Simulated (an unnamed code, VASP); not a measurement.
Two plane-wave programs on Li3Si2N3

```
Li Si N
1.0
     4.30429   -2.62788    0.00000
     4.30429    2.62788    0.00000
     0.00000    0.00000    8.31171
Li Si N
6 4 6
Cartesian
  1.1888 -0.6423 1.8993
  4.3043 -0.9862 0.3399
  7.4198 -0.6423 1.8993
  1.1888 0.6423 6.0551
  4.3043 0.9862 4.4958
  7.4198 0.6423 6.0551
  3.1053 1.1652 7.5614
  5.5033 1.1652 7.5614
  3.1053 -1.1652 3.4055
  5.5033 -1.1652 3.4055
  5.9943 -0.4889 7.4618
  2.6143 -0.4889 7.4618
  4.3043 1.6692 6.3763
  2.6143 0.4889 3.3059
  5.9943 0.4889 3.3059
  4.3043 -1.6692 2.2204
```

Alike in both runs: task relaxation of cell and atoms; functional PBE; k mesh 6 × 6 × 4; occupations gaussian, width 0.02 eV; no spin polarisation.

```csv
,VASP,unnamed code
version,VASP 6.6.1,unnamed code
potentials or method,"VASP PAW PBE potentials, release 64 (Li_sv, Si, N)","scalar-relativistic, plane waves, PAW"
plane-wave cutoff (eV),600,420
valence electrons in the cell,64,64
```

|  | VASP | unnamed code | unnamed code less VASP |
| --- | --- | --- | --- |
| gap on the k mesh at the Fermi level, each at its own relaxed structure (eV) | 1.34 | 1.32 | -0.015 |
| relaxed volume (Å³/atom) | 11.72 | 11.76 | +0.043 |
| relaxed length of the cell vector where the two differ most in proportion (Å) | 8.300 | 8.317 | +0.0167 |

Noted on VASP's run: the cutoff is under 1.25 times that of the potentials, so the pressure is a little rough.

How long it took:

|  | VASP | unnamed code |
| --- | --- | --- |
| wall time | not given | 104 s |
| run on | 1 core | 1 thread |
| processor | Intel Xeon 8259CL | Intel Xeon Platinum 8488C (Sapphire Rapids) |
| launch command | `mpirun -np 1 vasp_std > vasp.out` | `dft run input.yaml --threads 1 --pin off --max-ram 2560MiB --backend cpu --events-out ev --progress --plain --runs-dir out` |

Each time is that of a single run on a shared host, so it is rough. The unnamed code's time covers its whole relaxation, of 5 steps. The unnamed code was a development build.
